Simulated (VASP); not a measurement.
# MoSe (Pm-3m) in VASP: a series of runs

MoSe is run at these levels: PBEsol; tasks: single point.

All numbers are computed with VASP 6.6.1; they aren't measurements. Logs are shortened: lines on timing, memory, paths and dates and some standing lists are left out, and cuts for length are marked.

### Step 1. The cell of the first run

The structure is cubic, space group Pm-3m (No. 221). Conventional cell: a = 3.227 Å, b = 3.227 Å, c = 3.227 Å, α = 90.00°, β = 90.00°, γ = 90.00°. Mo (site symmetry m-3m) has 8 Se at 2.79 Å and 6 Mo at 3.23 Å within 3.7 Å. Within 3.7 Å of Se (site symmetry m-3m) lie 8 Mo at 2.79 Å and 6 Se at 3.23 Å.

### Step 2. Single point, PBEsol

The input, INCAR:

```
SYSTEM = MoSe
ALGO = Normal ; EDIFF = 1E-6
ENCUT = 500 ; GGA = PS
GGA_COMPAT = .FALSE. ; ISIF = 2
ISMEAR = 0 ; LASPH = .TRUE.
LCHARG = .FALSE. ; LREAL = .FALSE.
LWAVE = .FALSE. ; NBANDS = 17
NELM = 120 ; PREC = Accurate
SIGMA = 0.1
```

The input, KPOINTS:

```
k-points
0
G
  14 14 14
  0 0 0
```

The input, POSCAR:

```
MoSe
1.0
    3.2268572713      0.0000000000      0.0000000000
    0.0000000000      3.2268572713      0.0000000000
    0.0000000000      0.0000000000      3.2268572713
Mo Se
1 1
Direct
    0.0000000000      0.0000000000      0.0000000000
    0.5000000000      0.5000000000      0.5000000000
```

Potentials or basis: VASP PAW PBE potentials, release 64 (Mo_sv, Se).

Run with:

```bash
cat potpaw_PBE.64/Mo_sv/POTCAR potpaw_PBE.64/Se/POTCAR > POTCAR
mpirun -np 1 vasp_std > vasp.out
```

OUTCAR:

```text
SYSTEM = MoSe
   EDIFF = 1E-6
   ENCUT = 500
   GGA = PS
   ISIF = 2
   ISMEAR = 0
   LASPH = .TRUE.
   LREAL = .FALSE.
   NELM = 120
   PREC = Accurate

 ion  position               nearest neighbor table
   1  0.000  0.000  0.000-   2 2.79   2 2.79   2 2.79   2 2.79   2 2.79   2 2.79   2 2.79   2 2.79

   2  0.500  0.500  0.500-   1 2.79   1 2.79   1 2.79   1 2.79   1 2.79   1 2.79   1 2.79   1 2.79

  LATTYP: Found a simple cubic cell.
 ALAT       =     3.2268572713

  Lattice vectors:

 A1 = (   3.2268572713,   0.0000000000,   0.0000000000)
 A2 = (   0.0000000000,   3.2268572713,   0.0000000000)
 A3 = (   0.0000000000,   0.0000000000,   3.2268572713)

Analysis of symmetry for initial positions (statically):
=====================================================================
 Subroutine PRICEL returns:
 Original cell was already a primitive cell.

 Routine SETGRP: Setting up the symmetry group for a
 simple cubic supercell.

 Subroutine GETGRP returns: Found 48 space group operations
 (whereof 48 operations were pure point group operations)
 out of a pool of 48 trial point group operations.

The static configuration has the point symmetry O_h .

Analysis of symmetry for dynamics (positions and initial velocities):
=====================================================================
 Subroutine PRICEL returns:
 Original cell was already a primitive cell.

 Routine SETGRP: Setting up the symmetry group for a
 simple cubic supercell.

 Subroutine GETGRP returns: Found 48 space group operations
 (whereof 48 operations were pure point group operations)
 out of a pool of 48 trial point group operations.

The dynamic configuration has the point symmetry O_h .

 Subroutine INISYM returns: Found 48 space group operations
 (whereof 48 operations are pure point group operations),
 and found     1 'primitive' translations

----------------------------------------------------------------------------------------

                                     Primitive cell

  volume of cell :      33.6000

  direct lattice vectors                    reciprocal lattice vectors
     3.226857271  0.000000000  0.000000000     0.309899049  0.000000000  0.000000000
     0.000000000  3.226857271  0.000000000     0.000000000  0.309899049  0.000000000
     0.000000000  0.000000000  3.226857271     0.000000000  0.000000000  0.309899049

  length of vectors
[... 80 lines left out ...]
   ENCUT  =  500.0 eV  36.75 Ry    6.06 a.u.   5.88  5.88  5.88*2*pi/ulx,y,z
   NELM   =    120;   NELMIN=  2; NELMDL= -5     # of ELM steps
   EDIFF  = 0.1E-05   stopping-criterion for ELM
   LREAL  =      F    real-space projection
   EDIFFG = 0.1E-04   stopping-criterion for IOM
   NSW    =      0    number of steps for IOM
   IBRION =     -1    ionic relax: 0-MD 1-quasi-New 2-CG
   NFREE  =      0    steps in history (QN), initial steepest desc. (CG)
   ISIF   =      2    stress and relaxation
   ISYM   =      2    0-nonsym 1-usesym 2-fastsym
   POTIM  = 0.5000    time-step for ionic-motion
   TEBEG  =    0.0;   TEEND  =   0.0 temperature during run
   PSTRESS=    0.0 pullay stress
   NELECT =      20.0000    total number of electrons
   NUPDOWN=      -1.0000    fix difference up-down
   EMIN   =  10.00;   EMAX   =-10.00  energy-range for DOS
   EFERMI =   0.00;   METHOD = LEGACY
   ISMEAR =     0;   SIGMA  =   0.10  broadening in eV -4-tet -1-fermi 0-gaus
   EFERMI_NEDOS =   21; number of points for ismear=-14 and -15
   IALGO  =     38    algorithm
   IMIX   =      4    mixing-type and parameters
     AMIX     =   0.40;   BMIX     =  1.00
     AMIX_MAG =   1.60;   BMIX_MAG =  1.00
  volume/ion in A,a.u.               =      16.80       113.37
  Fermi-wavevector in a.u.,A,eV,Ry     =   1.377120  2.602379 25.802892  1.896459
  Thomas-Fermi vector in A             =   2.502302
   LORBIT       =      0    0 simple, 1 ext, 2 COOP (PROOUT), +10 PAW based schemes
   GGA     = PS    functional components
   LHFCALC =     F    Hartree Fock is set to
   AEXX    =    0.0000 exact exchange contribution
   IVDW    =     0    specifies the selected vdW correction
   LEPSILON=     F    determine dielectric tensor
   LRPA    =     F    only Hartree local field effects (RPA)
 non-spin polarized calculation
 Gauss-broadening in eV      SIGMA  =   0.10
  energy-cutoff  :      500.00
  volume of cell :       33.60
 maximum number of plane-waves:       876
 NGX is ok and might be reduce to    24

 number of electron      20.0000001 magnetization

 Free energy of the ion-electron system (eV)
  ---------------------------------------------------
  ext. energy  EPLUGINS =         0.00000000
  ---------------------------------------------------
  free energy    TOTEN  =       -15.45800487 eV

  energy without entropy =      -15.44937795  energy(sigma->0) =      -15.45369141

 E-fermi :   9.9459     XC(G=0): -12.3444

 val. band max:        9.9425432213   @ k =   0.3571   0.3571   0.3571
 cond. band min:       9.9777413607   @ k =   0.5000   0.4286   0.2143
 fundamental gap:      0.0351981394
 Fermi energy:         9.9459234119

 k-point     1 :       0.0000    0.0000    0.0000
  band No.  band energies     occupation
      1     -51.1179      2.00000
      2     -25.1392      2.00000
      3     -25.1392      2.00000
      4     -25.1392      2.00000
      5      -6.0330      2.00000
      6       6.7798      2.00000
[... 457 lines left out ...]
      4     -25.1146      2.00000
      5      -4.6236      2.00000
      6       3.0980      2.00000
[... 9 lines left out ...]
     16      19.1989      0.00000
     17      20.6185      0.00000

 [... further k-points ...]

------------------------ aborting loop because EDIFF is reached ----------------------------------------

  FORCE on cell =-STRESS in cart. coord.  units (eV):
  Direction    XX          YY          ZZ          XY          YZ          ZX
  --------------------------------------------------------------------------------------
  -------------------------------------------------------------------------------------
  Total       -3.6450374     -3.6450374     -3.6450374      0.0000000      0.0000000      0.0000000
  in kB     -173.8094153   -173.8094153   -173.8094153      0.0000000      0.0000000      0.0000000
  external PRESSURE =    -173.8094153 kB  Pullay stress =       0.0000000 kB

 VOLUME and BASIS-vectors are now :
 -----------------------------------------------------------------------------
  energy-cutoff  :      500.00
  volume of cell :       33.60
      direct lattice vectors                 reciprocal lattice vectors
     3.226857271  0.000000000  0.000000000     0.309899049  0.000000000  0.000000000
     0.000000000  3.226857271  0.000000000     0.000000000  0.309899049  0.000000000
     0.000000000  0.000000000  3.226857271     0.000000000  0.000000000  0.309899049

 POSITION                                       TOTAL-FORCE (eV/Angst)
 -----------------------------------------------------------------------------------
      0.00000      0.00000      0.00000         0.000000      0.000000      0.000000
      1.61343      1.61343      1.61343         0.000000      0.000000      0.000000
 -----------------------------------------------------------------------------------
    total drift:                                0.000000      0.000000      0.000000

  FREE ENERGIE OF THE ION-ELECTRON SYSTEM (eV)
  ---------------------------------------------------
  free  energy   TOTEN  =       -15.4580048681 eV

  energy  without entropy=      -15.4493779515  energy(sigma->0) =      -15.45369141
```

stdout:

```text
POSCAR found type information on POSCAR MoSe
 POSCAR found :  2 types and       2 ions
 scaLAPACK will be used
 -----------------------------------------------------------------------------
|                                                                             |
|                                                                             |
|     You enforced a specific xc type in the INCAR file but a different       |
|     I HOPE YOU KNOW WHAT YOU ARE DOING!                                     |
|                                                                             |
 -----------------------------------------------------------------------------

 LDA part: xc-table for (Slater+PW92), standard interpolation
 POSCAR, INCAR and KPOINTS ok, starting setup
 FFT: planning ... GRIDC
 FFT: planning ... GRID_SOFT
 FFT: planning ... GRID
 WAVECAR not read
 entering main loop
```

Run time: 44 s. Hardware: 1 thread of Intel Xeon (Emerald Rapids), shared host; peak memory 0.19 GiB.

Results:

| Property | Result |
| --- | --- |
| Free energy | -15.4580 eV |
| Pressure | -17.4 GPa |
| Band gap on the k mesh | zero (bands 10 and 11 overlap by 2.81 eV) |

Caveat: the cell stands under tension; the PAW data sets were made with another functional, which shifts forces and pressure a little.

### Step 3. Single point, PBEsol

This run uses another cell than the first one, of 19.50 Å³/atom.

The input, INCAR:

```
SYSTEM = MoSe
ALGO = Normal
EDIFF = 1E-6
ENCUT = 500
GGA = PS
GGA_COMPAT = .FALSE.
ISIF = 2
ISMEAR = 0
LASPH = .TRUE.
LCHARG = .FALSE.
LREAL = .FALSE.
LWAVE = .FALSE.
NBANDS = 17
NELM = 120
PREC = Accurate
SIGMA = 0.1
```

KPOINTS is that of step 2.

The input, POSCAR:

```
MoSe
1.0
    3.3912114212      0.0000000000      0.0000000000
    0.0000000000      3.3912114212      0.0000000000
    0.0000000000      0.0000000000      3.3912114212
Mo Se
1 1
Direct
    0.0000000000      0.0000000000      0.0000000000
    0.5000000000      0.5000000000      0.5000000000
```

Potentials or basis: VASP PAW PBE potentials, release 64 (Mo_sv, Se).

Run with:

```bash
cat potpaw_PBE.64/Mo_sv/POTCAR potpaw_PBE.64/Se/POTCAR > POTCAR
mpirun -np 1 vasp_std > vasp.out
```

OUTCAR:

```text
SYSTEM = MoSe
   EDIFF = 1E-6
   ENCUT = 500
   GGA = PS
   ISIF = 2
   ISMEAR = 0
   LASPH = .TRUE.
   LREAL = .FALSE.
   NELM = 120
   PREC = Accurate

 ion  position               nearest neighbor table
   1  0.000  0.000  0.000-   2 2.94   2 2.94   2 2.94   2 2.94   2 2.94   2 2.94   2 2.94   2 2.94

   2  0.500  0.500  0.500-   1 2.94   1 2.94   1 2.94   1 2.94   1 2.94   1 2.94   1 2.94   1 2.94

  LATTYP: Found a simple cubic cell.
 ALAT       =     3.3912114212

  Lattice vectors:

 A1 = (   3.3912114212,   0.0000000000,   0.0000000000)
 A2 = (   0.0000000000,   3.3912114212,   0.0000000000)
 A3 = (   0.0000000000,   0.0000000000,   3.3912114212)

Analysis of symmetry for initial positions (statically):
=====================================================================
 Subroutine PRICEL returns:
 Original cell was already a primitive cell.

 Routine SETGRP: Setting up the symmetry group for a
 simple cubic supercell.

 Subroutine GETGRP returns: Found 48 space group operations
 (whereof 48 operations were pure point group operations)
 out of a pool of 48 trial point group operations.

The static configuration has the point symmetry O_h .
[... 161 lines left out ...]

 E-fermi :   7.9558     XC(G=0): -11.5906

 val. band max:        7.9537474629   @ k =   0.5000   0.3571   0.3571
 cond. band min:       7.9849578016   @ k =   0.2143   0.2143   0.0000
 fundamental gap:      0.0312103387
 Fermi energy:         7.9557578336

 k-point     1 :       0.0000    0.0000    0.0000
  band No.  band energies     occupation
      1     -53.1965      2.00000
      2     -27.2157      2.00000
      3     -27.2157      2.00000
      4     -27.2157      2.00000
      5      -7.0067      2.00000
      6       5.4783      2.00000
[... 457 lines left out ...]
      4     -27.2028      2.00000
      5      -5.9403      2.00000
      6       1.9577      2.00000
[... 9 lines left out ...]
     16      16.4934      0.00000
     17      17.9022      0.00000

 [... further k-points ...]

------------------------ aborting loop because EDIFF is reached ----------------------------------------

  FORCE on cell =-STRESS in cart. coord.  units (eV):
  Direction    XX          YY          ZZ          XY          YZ          ZX
  --------------------------------------------------------------------------------------
  -------------------------------------------------------------------------------------
  Total       -6.8747381     -6.8747381     -6.8747381     -0.0000000      0.0000000     -0.0000000
  in kB     -282.4243518   -282.4243518   -282.4243518     -0.0000000      0.0000000     -0.0000000
  external PRESSURE =    -282.4243518 kB  Pullay stress =       0.0000000 kB

 VOLUME and BASIS-vectors are now :
 -----------------------------------------------------------------------------
  energy-cutoff  :      500.00
  volume of cell :       39.00
      direct lattice vectors                 reciprocal lattice vectors
     3.391211421  0.000000000  0.000000000     0.294879875  0.000000000  0.000000000
     0.000000000  3.391211421  0.000000000     0.000000000  0.294879875  0.000000000
     0.000000000  0.000000000  3.391211421     0.000000000  0.000000000  0.294879875

 POSITION                                       TOTAL-FORCE (eV/Angst)
 -----------------------------------------------------------------------------------
      0.00000      0.00000      0.00000         0.000000      0.000000      0.000000
      1.69561      1.69561      1.69561         0.000000      0.000000      0.000000
 -----------------------------------------------------------------------------------
    total drift:                               -0.000000      0.000000     -0.000000

  FREE ENERGIE OF THE ION-ELECTRON SYSTEM (eV)
  ---------------------------------------------------
  free  energy   TOTEN  =       -14.6537360333 eV

  energy  without entropy=      -14.6405539970  energy(sigma->0) =      -14.64714502
```

OSZICAR:

```text
N       E                     dE             d eps       ncg     rms          rms(c)
DAV:   1     0.124939634497E+03    0.12494E+03   -0.10227E+04  4104   0.109E+03
DAV:   2    -0.120676530452E+02   -0.13701E+03   -0.13391E+03  5227   0.293E+02
DAV:   3    -0.154007124151E+02   -0.33331E+01   -0.32947E+01  4479   0.417E+01
DAV:   4    -0.154162641564E+02   -0.15552E-01   -0.15545E-01  4861   0.321E+00
DAV:   5    -0.154163301428E+02   -0.65986E-04   -0.65985E-04  4561   0.220E-01    0.867E+00
DAV:   6    -0.147527033652E+02    0.66363E+00   -0.34415E+00  4168   0.125E+01    0.291E+00
DAV:   7    -0.146670534216E+02    0.85650E-01   -0.26938E-01  4167   0.353E+00    0.171E+00
DAV:   8    -0.146539172382E+02    0.13136E-01   -0.63698E-02  4394   0.146E+00    0.280E-01
DAV:   9    -0.146537140027E+02    0.20324E-03   -0.10363E-03  4490   0.317E-01    0.116E-01
DAV:  10    -0.146537321609E+02   -0.18158E-04   -0.27955E-04  4504   0.159E-01    0.230E-02
DAV:  11    -0.146537367321E+02   -0.45712E-05   -0.10115E-05  4583   0.290E-02    0.754E-03
DAV:  12    -0.146537360333E+02    0.69885E-06   -0.22502E-06  3177   0.983E-03
   1 F= -.14653736E+02 E0= -.14647145E+02  d E =-.131820E-01
```

stdout:

```text
POSCAR found type information on POSCAR MoSe
 POSCAR found :  2 types and       2 ions
 scaLAPACK will be used
 -----------------------------------------------------------------------------
|                                                                             |
|                                                                             |
|     You enforced a specific xc type in the INCAR file but a different       |
|     I HOPE YOU KNOW WHAT YOU ARE DOING!                                     |
|                                                                             |
 -----------------------------------------------------------------------------

 LDA part: xc-table for (Slater+PW92), standard interpolation
 POSCAR, INCAR and KPOINTS ok, starting setup
 FFT: planning ... GRIDC
 FFT: planning ... GRID_SOFT
 FFT: planning ... GRID
 WAVECAR not read
 entering main loop
```

Run time: 30 s. Hardware: 1 thread of Intel Xeon 8481C, shared host; peak memory 0.21 GiB.

What came out:

- Free energy: -14.6537 eV
- Pressure: -28.2 GPa
- Band gap on the k mesh: zero (bands 10 and 11 overlap by 2.15 eV)

Levels at points of the mesh, in eV from the Fermi level:
```
           k point  band 7  band 8  band 9  band 10  band 11  band 12  band 13  band 14
(0.00, 0.00, 0.00)   -2.48   -1.69   -1.69    -1.69     0.48     0.48     0.48     1.29
(0.50, 0.00, 0.00)   -2.93   -2.93   -1.84     0.68     1.35     2.93     2.93     4.43
(0.50, 0.50, 0.00)   -5.13   -2.35   -0.60    -0.60    -0.49    -0.16     1.58     3.68
(0.50, 0.50, 0.50)   -5.91   -5.91    1.65     1.65     2.74     2.74     2.74     3.24
```

Caveat: the cell stands under tension; the PAW data sets were made with another functional, which shifts forces and pressure a little.

### Step 4. Single point, PBEsol

This run uses another cell than the first one, of 18.00 Å³/atom.

The input, INCAR:

```
ALGO = Normal
EDIFF = 1E-6
ENCUT = 500
GGA = PS
GGA_COMPAT = False
ISIF = 2
ISMEAR = 0
LASPH = True
LCHARG = False
LREAL = False
LWAVE = False
NBANDS = 17
NELM = 120
PREC = Accurate
SIGMA = 0.1
```

The input, KPOINTS:

```
k-points
0
Gamma
  14 14 14
```

The input, POSCAR:

```
MoSe
1.0
    3.3019272277      0.0000000000      0.0000000000
    0.0000000000      3.3019272277      0.0000000000
    0.0000000000      0.0000000000      3.3019272277
Mo Se
1 1
Direct
    0.0000000000      0.0000000000      0.0000000000
    0.5000000000      0.5000000000      0.5000000000
```

Run with:

```bash
cat potpaw_PBE.64/Mo_sv/POTCAR potpaw_PBE.64/Se/POTCAR > POTCAR
mpirun -np 1 vasp_std > vasp.out
```

Wall time 23 s (1 thread of Intel Xeon 8481C, shared host); peak memory 0.19 GiB.

The run converged. Its results:

```
Free energy            : -15.1457 eV
Pressure               : -23.8 GPa
Band gap on the k mesh : zero (bands 10 and 11 overlap by 2.49 eV)
```

Levels at points of the mesh, in eV from the Fermi level:
```csv
k point,band 6,band 7,band 8,band 9,band 10,band 11,band 12,band 13,band 14,band 15
"(0.00, 0.00, 0.00)",-2.83,-2.83,-1.75,-1.75,-1.75,0.53,0.53,0.53,1.91,8.89
"(0.50, 0.00, 0.00)",-7.70,-3.19,-3.19,-2.10,0.77,1.55,3.36,3.36,4.88,5.68
"(0.50, 0.50, 0.00)",-5.51,-5.51,-2.63,-0.72,-0.72,-0.44,-0.03,1.80,4.07,9.57
"(0.50, 0.50, 0.50)",-6.47,-6.47,-6.47,1.88,1.88,2.76,2.76,2.76,3.69,3.69
```

Caveat: the cell stands under tension; the PAW data sets were made with another functional, which shifts forces and pressure a little.

### Step 5. The runs side by side

```csv
cell,gap on the mesh (eV),pressure (GPa)
"a = 3.227 Å, 2 atoms",none,-17.4
"a = 3.391 Å, 2 atoms",none,-28.2
"a = 3.302 Å, 2 atoms",none,-23.8
```

Alike in all rows: task single point; level PBEsol; potentials or basis VASP PAW PBE potentials, release 64 (Mo_sv, Se); no spin polarisation; k mesh 14 × 14 × 14; cutoff (eV) 500; smearing gaussian 0.1 eV.

Caveats: the cell stands under tension; the PAW data sets were made with another functional, which shifts forces and pressure a little.

Total energies depend on the potentials used, so only differences within one code and one set of settings carry meaning.

The gap in the log of VASP goes by the Fermi energy; the results here count the filled bands.